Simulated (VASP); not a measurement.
# SiNi2 (Pnma) in VASP: single point with r2SCAN

Aim: the single point of SiNi2 with r2SCAN.

Program: VASP 6.6.1. These are calculated values, not measurements. Logs are shortened: lines on timing, memory, paths and dates and some standing lists are left out, and cuts for length are marked.

### 1 The cell of the first run

Symmetry: Pnma, No. 62, orthorhombic system. The conventional cell has a = 4.916 Å, b = 3.710 Å, c = 7.003 Å, α = 90.00°, β = 90.00°, γ = 90.00°. Si (site symmetry m) has 11 Ni at 2.29 to 3.28 Å and 4 Si at 3.12 to 3.19 Å within 3.3 Å. Within 3.1 Å of Ni (site symmetry m) lie 5 Si at 2.32 to 2.56 Å and 8 Ni at 2.53 to 2.68 Å. Within 3.0 Å of Ni (site symmetry m) lie 5 Si at 2.29 to 2.67 Å and 8 Ni at 2.55 to 2.68 Å.

### 2 Single point, r2SCAN

Contents of POSCAR:

```
SiNi2
1.0
    4.9155826959      0.0000000000      0.0000000000
    0.0000000000      3.7103793257      0.0000000000
    0.0000000000      0.0000000000      7.0031803049
Si Ni
4 8
Direct
    0.2910016106      0.2500000000      0.3868359164
    0.2089983894      0.7500000000      0.8868359164
    0.7910016106      0.2500000000      0.1131640836
    0.7089983894      0.7500000000      0.6131640836
    0.9588398773      0.2500000000      0.7929704283
    0.5411601227      0.7500000000      0.2929704283
    0.4588398773      0.2500000000      0.7070295717
    0.0411601227      0.7500000000      0.2070295717
    0.3281666256      0.2500000000      0.0605436077
    0.1718333744      0.7500000000      0.5605436077
    0.8281666256      0.2500000000      0.4394563923
    0.6718333744      0.7500000000      0.9394563923
```

Contents of INCAR.step1:

```
ALGO     = Normal         # electronic algorithm
EDIFF    = 1E-4           # SCF threshold, eV
ENCUT    = 520            # plane-wave cutoff, eV
GGA      = PE             # functional
ISMEAR   = 0              # smearing method
LASPH    = T              # aspherical terms in the spheres
LCHARG   = F              # write CHGCAR
LREAL    = F              # projectors in reciprocal space
LWAVE    = T              # write WAVECAR
NBANDS   = 60             # bands
NELM     = 80             # most SCF steps
PREC     = Accurate       # precision mode
SIGMA    = 0.1            # smearing width, eV
```

Contents of INCAR.step2:

```
ALGO     = Normal         # electronic algorithm
EDIFF    = 1E-7           # SCF threshold, eV
ENCUT    = 520            # plane-wave cutoff, eV
ISIF     = 2              # what is computed and relaxed
ISMEAR   = 0              # smearing method
ISTART   = 1            
LASPH    = T              # aspherical terms in the spheres
LCHARG   = F              # write CHGCAR
LMIXTAU  = T            
LREAL    = F              # projectors in reciprocal space
LWAVE    = F              # write WAVECAR
METAGGA  = R2SCAN         # meta-GGA
NBANDS   = 60             # bands
NELM     = 80             # most SCF steps
PREC     = Accurate       # precision mode
SIGMA    = 0.1            # smearing width, eV
```

Contents of KPOINTS:

```
k-points
0
Gamma
  4 6 4
```

Potentials or basis: VASP PAW PBE potentials, release 64 (Si, Ni).

On the command line:

```bash
cat potpaw_PBE.64/Si/POTCAR potpaw_PBE.64/Ni/POTCAR > POTCAR
cp INCAR.step1 INCAR
mpirun -np 1 vasp_std > vasp.out
cp INCAR.step2 INCAR
mpirun -np 1 vasp_std > vasp.out
```

OUTCAR:

```text
EDIFF = 1E-7
   ENCUT = 520
   ISIF = 2
   ISMEAR = 0
   ISTART = 1
   LASPH = T
   LREAL = F
   METAGGA = R2SCAN
   NELM = 80
   PREC = Accurate

 ion  position               nearest neighbor table
   1  0.291  0.250  0.387-   9 2.29  10 2.29  10 2.29  11 2.30   6 2.32   6 2.32   7 2.39   8 2.56
                             8 2.56  11 2.67   3 3.12   3 3.12
   2  0.209  0.750  0.887-  10 2.29   9 2.29   9 2.29  12 2.30   5 2.32   5 2.32   8 2.39   7 2.56
                             7 2.56  12 2.67   4 3.12   4 3.12
   3  0.791  0.250  0.113-  11 2.29  12 2.29  12 2.29   9 2.30   8 2.32   8 2.32   5 2.39   6 2.56
                             6 2.56   9 2.67   1 3.12   1 3.12
   4  0.709  0.750  0.613-  12 2.29  11 2.29  11 2.29  10 2.30   7 2.32   7 2.32   6 2.39   5 2.56
                             5 2.56  10 2.67   2 3.12   2 3.12
   5  0.959  0.250  0.793-   2 2.32   2 2.32   3 2.39   7 2.53   7 2.53  12 2.55  12 2.55   4 2.56
                             4 2.56  11 2.56   9 2.61  10 2.68  10 2.68
   6  0.541  0.750  0.293-   1 2.32   1 2.32   4 2.39   8 2.53   8 2.53  11 2.55  11 2.55   3 2.56
                             3 2.56  12 2.56  10 2.61   9 2.68   9 2.68
   7  0.459  0.250  0.707-   4 2.32   4 2.32   1 2.39   5 2.53   5 2.53  10 2.55  10 2.55   2 2.56
                             2 2.56   9 2.56  11 2.61  12 2.68  12 2.68
   8  0.041  0.750  0.207-   3 2.32   3 2.32   2 2.39   6 2.53   6 2.53   9 2.55   9 2.55   1 2.56
                             1 2.56  10 2.56  12 2.61  11 2.68  11 2.68
   9  0.328  0.250  0.061-   1 2.29   2 2.29   2 2.29   3 2.30   8 2.55   8 2.55   7 2.56   5 2.61
                            12 2.65  12 2.65   3 2.67   6 2.68   6 2.68
  10  0.172  0.750  0.561-   2 2.29   1 2.29   1 2.29   4 2.30   7 2.55   7 2.55   8 2.56   6 2.61
                            11 2.65  11 2.65   4 2.67   5 2.68   5 2.68
  11  0.828  0.250  0.439-   3 2.29   4 2.29   4 2.29   1 2.30   6 2.55   6 2.55   5 2.56   7 2.61
                            10 2.65  10 2.65   1 2.67   8 2.68   8 2.68
  12  0.672  0.750  0.939-   4 2.29   3 2.29   3 2.29   2 2.30   5 2.55   5 2.55   6 2.56   8 2.61
                             9 2.65   9 2.65   2 2.67   7 2.68   7 2.68

  LATTYP: Found a simple orthorhombic cell.
 ALAT       =     3.7103793257
 B/A-ratio  =     1.3248194496
 C/A-ratio  =     1.8874566965

  Lattice vectors:

 A1 = (   0.0000000000,  -3.7103793257,   0.0000000000)
 A2 = (   4.9155826959,   0.0000000000,   0.0000000000)
 A3 = (   0.0000000000,   0.0000000000,   7.0031803049)

Analysis of symmetry for initial positions (statically):
=====================================================================
 Subroutine PRICEL returns:
 Original cell was already a primitive cell.

 Routine SETGRP: Setting up the symmetry group for a
 simple orthorhombic supercell.

 Subroutine GETGRP returns: Found  8 space group operations
 (whereof  2 operations were pure point group operations)
 out of a pool of  8 trial point group operations.

The static configuration has the point symmetry S_2 .
 The point group associated with its full space group is D_2h.

Analysis of symmetry for dynamics (positions and initial velocities):
=====================================================================
 Subroutine PRICEL returns:
 Original cell was already a primitive cell.

 Routine SETGRP: Setting up the symmetry group for a
 simple orthorhombic supercell.

 Subroutine GETGRP returns: Found  8 space group operations
 (whereof  2 operations were pure point group operations)
 out of a pool of  8 trial point group operations.

The dynamic configuration has the point symmetry S_2 .
 The point group associated with its full space group is D_2h.

 Subroutine INISYM returns: Found  8 space group operations
 (whereof  2 operations are pure point group operations),
 and found     1 'primitive' translations

----------------------------------------------------------------------------------------

                                     Primitive cell

  volume of cell :     127.7287

  direct lattice vectors                    reciprocal lattice vectors
     4.915582696  0.000000000  0.000000000     0.203434681  0.000000000  0.000000000
     0.000000000  3.710379326  0.000000000     0.000000000  0.269514223  0.000000000
     0.000000000  0.000000000  7.003180305     0.000000000  0.000000000  0.142792268

  length of vectors
     4.915582696  3.710379326  7.003180305     0.203434681  0.269514223  0.142792268

  position of ions in fractional coordinates (direct lattice)
     0.291001611  0.250000000  0.386835916
     0.208998389  0.750000000  0.886835916
     0.791001611  0.250000000  0.113164084
     0.708998389  0.750000000  0.613164084
     0.958839877  0.250000000  0.792970428
     0.541160123  0.750000000  0.292970428
     0.458839877  0.250000000  0.707029572
     0.041160123  0.750000000  0.207029572
     0.328166626  0.250000000  0.060543608
     0.171833374  0.750000000  0.560543608
     0.828166626  0.250000000  0.439456392
     0.671833374  0.750000000  0.939456392

  ion indices of the primitive-cell ions
   primitive index   ion index
                 1           1
                 2           2
                 3           3
                 4           4
                 5           5
                 6           6
                 7           7
                 8           8
                 9           9
                10          10
                11          11
                12          12

----------------------------------------------------------------------------------------

 KPOINTS: k-points

Automatic generation of k-mesh.
 Grid dimensions read from file:
 generate k-points for:    4    6    4

 Generating k-lattice:

  Cartesian coordinates                     Fractional coordinates (reciprocal lattice)
     0.050858670  0.000000000  0.000000000     0.250000000  0.000000000  0.000000000
     0.000000000  0.044919037  0.000000000     0.000000000  0.166666667  0.000000000
     0.000000000  0.000000000  0.035698067     0.000000000  0.000000000  0.250000000

  Length of vectors
     0.050858670  0.044919037  0.035698067

  Shift w.r.t. Gamma in fractional coordinates (k-lattice)
     0.000000000  0.000000000  0.000000000

 Subroutine IBZKPT returns following result:
 ===========================================

 Found     36 irreducible k-points:

 Following reciprocal coordinates:
            Coordinates               Weight
  0.000000  0.000000  0.000000      1.000000
  0.250000  0.000000  0.000000      2.000000
  0.500000  0.000000  0.000000      1.000000
  0.000000  0.166667  0.000000      2.000000
  0.250000  0.166667  0.000000      4.000000
  0.500000  0.166667  0.000000      2.000000
[... 16 lines left out ...]
  0.250000  0.500000  0.250000      4.000000
  0.500000  0.500000  0.250000      2.000000
 [... further k-points ...]
   k-points           NKPTS =     36   k-points in BZ     NKDIM =     36   number of bands    NBANDS=     60
   number of dos      NEDOS =    301   number of ions     NIONS =     12
   total plane-waves  NPLWV =  60480
   dimension x,y,z NGX =    40 NGY =   28 NGZ =   54
   dimension x,y,z NGXF=    80 NGYF=   56 NGZF=  108
   ions per type =               4   8
   NGX,Y,Z   is equivalent  to a cutoff of  13.53, 12.55, 12.82 a.u.
   NGXF,Y,Z  is equivalent  to a cutoff of  27.06, 25.09, 25.64 a.u.
 SYSTEM =  unknown system
   PREC   = accura    normal or accurate (medium, high low for compatibility)
   ISTART =      1    job   : 0-new  1-cont  2-samecut
   ICHARG =      0    charge: 1-file 2-atom 10-const
   ISPIN  =      1    spin polarized calculation?
   LNONCOLLINEAR =      F non collinear calculations
   LSORBIT =      F    spin-orbit coupling
   LASPH  =      T    aspherical Exc in radial PAW
   ENCUT  =  520.0 eV  38.22 Ry    6.18 a.u.   9.14  6.90 13.02*2*pi/ulx,y,z
   NELM   =     80;   NELMIN=  2; NELMDL=  0     # of ELM steps
   EDIFF  = 0.1E-06   stopping-criterion for ELM
   LREAL  =      F    real-space projection
   EDIFFG = 0.1E-05   stopping-criterion for IOM
   NSW    =      0    number of steps for IOM
   IBRION =     -1    ionic relax: 0-MD 1-quasi-New 2-CG
   NFREE  =      0    steps in history (QN), initial steepest desc. (CG)
   ISIF   =      2    stress and relaxation
   ISYM   =      2    0-nonsym 1-usesym 2-fastsym
   POTIM  = 0.5000    time-step for ionic-motion
   TEBEG  =    0.0;   TEEND  =   0.0 temperature during run
   PSTRESS=    0.0 pullay stress
   NELECT =      96.0000    total number of electrons
   NUPDOWN=      -1.0000    fix difference up-down
   EMIN   =  10.00;   EMAX   =-10.00  energy-range for DOS
   EFERMI =   0.00;   METHOD = LEGACY
   ISMEAR =     0;   SIGMA  =   0.10  broadening in eV -4-tet -1-fermi 0-gaus
   EFERMI_NEDOS =   21; number of points for ismear=-14 and -15
   IALGO  =     38    algorithm
   IMIX   =      4    mixing-type and parameters
     AMIX     =   0.40;   BMIX     =  1.00
     AMIX_MAG =   1.60;   BMIX_MAG =  1.00
  volume/ion in A,a.u.               =      10.64        71.83
  Fermi-wavevector in a.u.,A,eV,Ry     =   1.488455  2.812772 30.143683  2.215498
  Thomas-Fermi vector in A             =   2.601488
   LORBIT       =      0    0 simple, 1 ext, 2 COOP (PROOUT), +10 PAW based schemes
   METAGGA = R2SCAN    functional components
   LHFCALC =     F    Hartree Fock is set to
   AEXX    =    0.0000 exact exchange contribution
   IVDW    =     0    specifies the selected vdW correction
   LEPSILON=     F    determine dielectric tensor
   LRPA    =     F    only Hartree local field effects (RPA)
 non-spin polarized calculation
 Gauss-broadening in eV      SIGMA  =   0.10
  energy-cutoff  :      520.00
  volume of cell :      127.73
 maximum number of plane-waves:      3472
 NGX is ok and might be reduce to    40

 number of electron      95.9999917 magnetization

 Free energy of the ion-electron system (eV)
  ---------------------------------------------------
  ext. energy  EPLUGINS =         0.00000000
  ---------------------------------------------------
  free energy    TOTEN  =      -137.12591000 eV

  energy without entropy =     -137.10107321  energy(sigma->0) =     -137.11349160

 E-fermi :  11.3999     XC(G=0): -14.1346

 val. band max:       11.3863613622   @ k =   0.0000   0.1667   0.0000
 cond. band min:      11.4007082052   @ k =   0.5000   0.5000   0.0000
 fundamental gap:      0.0143468430
 Fermi energy:        11.3999281838

 k-point     1 :       0.0000    0.0000    0.0000
  band No.  band energies     occupation
      1      -2.1111      2.00000
      2       0.6236      2.00000
      3       0.7350      2.00000
      4       2.8177      2.00000
      5       4.3054      2.00000
      6       4.8428      2.00000
[... 1501 lines left out ...]
     59      17.3055      0.00000
     60      17.3055      0.00000

 [... further k-points ...]

------------------------ aborting loop because EDIFF is reached ----------------------------------------

  FORCE on cell =-STRESS in cart. coord.  units (eV):
  Direction    XX          YY          ZZ          XY          YZ          ZX
  --------------------------------------------------------------------------------------
  -------------------------------------------------------------------------------------
  Total        0.2963643      0.2530104      0.1758981     -0.0000000      0.0000000      0.0000000
  in kB        3.7174738      3.1736593      2.2063936     -0.0000000      0.0000000      0.0000000
  external PRESSURE =       3.0325089 kB  Pullay stress =       0.0000000 kB

 VOLUME and BASIS-vectors are now :
 -----------------------------------------------------------------------------
  energy-cutoff  :      520.00
  volume of cell :      127.73
      direct lattice vectors                 reciprocal lattice vectors
     4.915582696  0.000000000  0.000000000     0.203434681  0.000000000  0.000000000
     0.000000000  3.710379326  0.000000000     0.000000000  0.269514223  0.000000000
     0.000000000  0.000000000  7.003180305     0.000000000  0.000000000  0.142792268

 POSITION                                       TOTAL-FORCE (eV/Angst)
 -----------------------------------------------------------------------------------
      1.43044      0.92759      2.70908        -0.014725      0.000000      0.000785
      1.02735      2.78278      6.21067         0.014725      0.000000      0.000785
      3.88823      0.92759      0.79251        -0.014725      0.000000     -0.000785
      3.48514      2.78278      4.29410         0.014725     -0.000000     -0.000785
      4.71326      0.92759      5.55331        -0.007826      0.000000     -0.007224
      2.66012      2.78278      2.05172         0.007826      0.000000     -0.007224
      2.25547      0.92759      4.95146        -0.007826      0.000000      0.007224
      0.20233      2.78278      1.44987         0.007826     -0.000000      0.007224
      1.61313      0.92759      0.42400        -0.002870      0.000000     -0.004423
      0.84466      2.78278      3.92559         0.002870     -0.000000     -0.004423
      4.07092      0.92759      3.07759        -0.002870      0.000000      0.004423
      3.30245      2.78278      6.57918         0.002870     -0.000000      0.004423
 -----------------------------------------------------------------------------------
    total drift:                               -0.000000     -0.000000      0.000000

  FREE ENERGIE OF THE ION-ELECTRON SYSTEM (eV)
  ---------------------------------------------------
  free  energy   TOTEN  =      -137.1259099970 eV

  energy  without entropy=     -137.1010732127  energy(sigma->0) =     -137.11349160
```

It took 34 min on 1 thread of Intel Xeon 8481C, shared host; peak memory 0.38 GiB.

What came out:

```
Free energy            : -137.1259 eV
Pressure               : 0.3 GPa
Largest force          : 0.015 eV/Å
Band gap on the k mesh : zero (bands 48 and 49 overlap by 1.66 eV)
```

Forces in eV/Å, atoms in the order of the input:
```
Si  -0.015  0.000  0.001
Si   0.015  0.000  0.001
Si  -0.015  0.000 -0.001
Si   0.015  0.000 -0.001
Ni  -0.008  0.000 -0.007
Ni   0.008  0.000 -0.007
Ni  -0.008  0.000  0.007
Ni   0.008  0.000  0.007
Ni  -0.003  0.000 -0.004
Ni   0.003  0.000 -0.004
Ni  -0.003  0.000  0.004
Ni   0.003  0.000  0.004
```

Stress tensor (GPa, compression positive):
```
0.37 0.00 0.00
0.00 0.32 0.00
0.00 0.00 0.22
```

Levels at points of the mesh, in eV from the Fermi level:
```csv
k point,band 45,band 46,band 47,band 48,band 49,band 50,band 51,band 52
"(0.00, 0.00, 0.00)",-1.02,-0.99,-0.65,-0.19,0.84,0.97,1.95,2.42
"(0.50, 0.00, 0.00)",-1.00,-1.00,1.25,1.25,2.24,2.24,2.96,2.96
"(0.00, 0.50, 0.00)",-1.02,-1.02,-0.99,-0.99,0.78,0.78,1.39,1.39
"(0.50, 0.50, 0.00)",-0.80,-0.80,-0.80,-0.80,0.00,0.00,0.00,0.00
"(0.00, 0.00, 0.50)",-1.12,-1.12,-0.42,-0.42,0.19,0.19,1.50,1.50
"(0.50, 0.00, 0.50)",-0.59,-0.59,0.30,0.30,1.94,1.94,1.95,1.95
"(0.00, 0.50, 0.50)",-0.97,-0.97,-0.46,-0.46,-0.38,-0.38,1.40,1.40
"(0.50, 0.50, 0.50)",-0.76,-0.76,-0.76,-0.76,0.50,0.50,0.50,0.50
```

Caveat: the PAW data sets were made with another functional, which shifts forces and pressure a little. Spin polarisation is off, so any magnetic state and its effect on volume and gap are missing.
